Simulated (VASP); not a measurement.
A run of VASP 6.6.1:

Contents of INCAR:

```
SYSTEM = SbMo
PREC = Accurate ; ENCUT = 500
EDIFF = 1E-6 ; ISMEAR = -1
SIGMA = 0.1 ; LREAL = .False.
LASPH = .True. ; NELM = 200
ALGO = Normal ; ISIF = 2
LWAVE = .False. ; LCHARG = .False.
LMAXMIX = 4 ; LDAU = .True.
LDAUTYPE = 2 ; LDAUL = 2 -1
LDAUU = 4 0 ; LDAUJ = 0 0
LDAUPRINT = 1 ; NBANDS = 16
GGA_COMPAT = .False.
```

The input KPOINTS:

```
Automatic mesh
0
Gamma
  13 13 13
  0 0 0
```

File POSCAR:

```
SbMo
1.0
    0.0000000000      2.4052293964      2.4052293964
    2.4052293964      0.0000000000      2.4052293964
    2.4052293964      2.4052293964      0.0000000000
Mo Sb
1 1
Direct
    0.0000000000      0.0000000000      0.0000000000
    0.5000000000      0.5000000000      0.5000000000
```

Potentials or basis: VASP PAW LDA potentials, release 64 (Mo_sv, Sb).

Launch:

```console
$ cat potpaw_LDA.64/Mo_sv/POTCAR potpaw_LDA.64/Sb/POTCAR > POTCAR
$ mpirun -np 1 vasp_std > vasp.out
```

Hardware: 1 thread of Intel(R) Xeon(R) Processor (Emerald Rapids), on a shared host.

Task: Estimate the wall time of this run.

Result: Run time: 50 s on 1 thread of Intel(R) Xeon(R) Processor (Emerald Rapids) (shared host), peak memory 0.16 GiB. Counts: scf iterations 13, k points 84.
